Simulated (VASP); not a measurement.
Write the native input for VASP 6.6.1 that does the following.

| Quantity | Value |
| --- | --- |
| Task | single point |
| Functional | PBEsol |
| Potentials or basis | VASP PAW PBE potentials, release 64 (Al, O) |
| Cutoff | 520 eV |
| k mesh | 1 × 1 × 1, shifted |
| Occupations | fermi-dirac, width 0.05 eV |
| Spin | no spin polarisation |
| Dipole correction | no |
| Further INCAR settings | LREAL = Auto; ALGO = Normal; EDIFF = 1e-06; NBANDS = 125; ISYM = 0 |

The structure of Al16O25 (a cell with a defect) lies in POSCAR:

```
Al16O25
1.0
    2.3869660000      1.3781150000      4.3378590000
   -4.7739310000      2.7562300000      8.6757180000
    0.0000000000     -5.5124610000      8.6757180000
Al O
16 25
Direct
    0.8453900000      0.4248590000      0.9298000000
    0.8520770000      0.9260330000      0.4236670000
    0.3517390000      0.6794740000      0.6729330000
    0.6534140000      0.8283530000      0.8151840000
    0.8506320000      0.9294730000      0.9213530000
    0.3505810000      0.1767250000      0.1747390000
    0.1466440000      0.0764540000      0.0705800000
    0.6478850000      0.3153280000      0.3248850000
    0.8711460000      0.4300270000      0.4190400000
    0.3481900000      0.1771770000      0.6749260000
    0.3528470000      0.6912460000      0.1562760000
    0.1448890000      0.0740250000      0.5706640000
    0.1428980000      0.5775640000      0.0695330000
    0.6445860000      0.3250600000      0.8232310000
    0.6440910000      0.8271230000      0.3210530000
    0.1293220000      0.5731890000      0.5863760000
    0.5552810000      0.9732050000      0.6217720000
    0.7473270000      0.7251020000      0.5269560000
    0.2558950000      0.7822640000      0.9618260000
    0.9425620000      0.6237390000      0.7789730000
    0.4405750000      0.5299090000      0.8729930000
    0.9462800000      0.1240210000      0.2754220000
    0.7426920000      0.2238530000      0.0301860000
    0.4442070000      0.0280220000      0.3719030000
    0.9397330000      0.1269510000      0.7767890000
    0.9579200000      0.6354090000      0.2636730000
    0.7487140000      0.2225730000      0.5244800000
    0.7578470000      0.7293490000      0.0131690000
    0.0554610000      0.8782780000      0.7174570000
    0.5546580000      0.4742410000      0.1255370000
    0.2496750000      0.2664050000      0.4718640000
    0.0522890000      0.3765400000      0.2208420000
    0.5566380000      0.4737100000      0.6198160000
    0.5538540000      0.9732440000      0.1217260000
    0.4417100000      0.0311330000      0.8714990000
    0.5172150000      0.5925220000      0.3249030000
    0.0442000000      0.3713300000      0.7317500000
    0.0498680000      0.8814280000      0.2163200000
    0.2471380000      0.2794050000      0.9717240000
    0.2400800000      0.7832190000      0.4763290000
    0.3183290000      0.4844570000      0.4252860000
```

These files were run (other wordings do the same):

INCAR

```
SYSTEM = Al16O25
PREC = Accurate ; ENCUT = 520
EDIFF = 1E-6 ; ISMEAR = -1
SIGMA = 0.05 ; LREAL = Auto
LASPH = .TRUE. ; NELM = 120
ALGO = Normal ; ISIF = 2
LWAVE = .FALSE. ; LCHARG = .FALSE.
GGA = PS ; NBANDS = 125
ISYM = 0 ; GGA_COMPAT = .FALSE.
```

KPOINTS

```
Automatic mesh
0
Gamma
  1 1 1
  0.25 0.25 0.25
```

Potentials or basis: VASP PAW PBE potentials, release 64 (Al, O).

Command:

```console
$ cat potpaw_PBE.64/Al/POTCAR potpaw_PBE.64/O/POTCAR > POTCAR
$ mpirun -np 1 vasp_std > vasp.out
```

It gave:

| Quantity | Value |
| --- | --- |
| Pressure | 5.6 GPa |
| Largest force | 0.252 eV/Å |
| Band gap on the k mesh | 5.01 eV |

Caveat: the k points lie up to 1.23 Å⁻¹ apart; the PAW data sets were made with another functional, which shifts forces and pressure a little.

Run time: 5.2 min on 1 thread of Intel Xeon 8481C, on a shared host, peak memory 0.52 GiB.
